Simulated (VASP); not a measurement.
Wanted: the native input for a VASP 6.6.1 run.

- Task: single point
- Functional: PBE
- Potentials or basis: VASP PAW PBE potentials, release 64 (Re, La)
- Cutoff: 600 eV
- k mesh: 4 × 4 × 4
- Occupations: gaussian, width 0.1 eV
- Spin: no spin polarisation
- Dipole correction: no
- Further INCAR settings: ALGO = Normal; EDIFF = 1e-06; NBANDS = 28

The structure of La3Re lies in POSCAR:

```
La3Re
1.0
    4.7833737692      0.0000000000      0.0000000000
    0.0000000000      4.7833737692      0.0000000000
    0.0000000000      0.0000000000      4.7833737692
Re La
1 3
Direct
    0.0000000000      0.0000000000      0.0000000000
    0.0000000000      0.5000000000      0.5000000000
    0.5000000000      0.0000000000      0.5000000000
    0.5000000000      0.5000000000      0.0000000000
```

The input as run:

INCAR

```
SYSTEM = La3Re
PREC = Accurate
ENCUT = 600
EDIFF = 1E-6
ISMEAR = 0
SIGMA = 0.1
LREAL = .FALSE.
LASPH = .TRUE.
NELM = 200
ALGO = Normal
ISIF = 2
LWAVE = .FALSE.
LCHARG = .FALSE.
GGA = PE
NBANDS = 28
GGA_COMPAT = .FALSE.
LMAXMIX = 6
```

KPOINTS

```
Automatic mesh
0
G
  4 4 4
  0 0 0
```

Potentials or basis: VASP PAW PBE potentials, release 64 (Re, La).

Command:

```bash
$ cat potpaw_PBE.64/Re/POTCAR potpaw_PBE.64/La/POTCAR > POTCAR
$ mpirun -np 1 vasp_std > vasp.out
```

Results of the run:

```
Pressure               : 0.8 GPa
Band gap on the k mesh : zero (bands 20 and 21 overlap by 1.18 eV)
```

Caveat: spin-orbit coupling is left out, which moves the levels of the heavy elements.

It took 100 s on 1 thread of Intel(R) Xeon(R) Processor (Emerald Rapids) (shared host), peak memory 0.26 GiB.
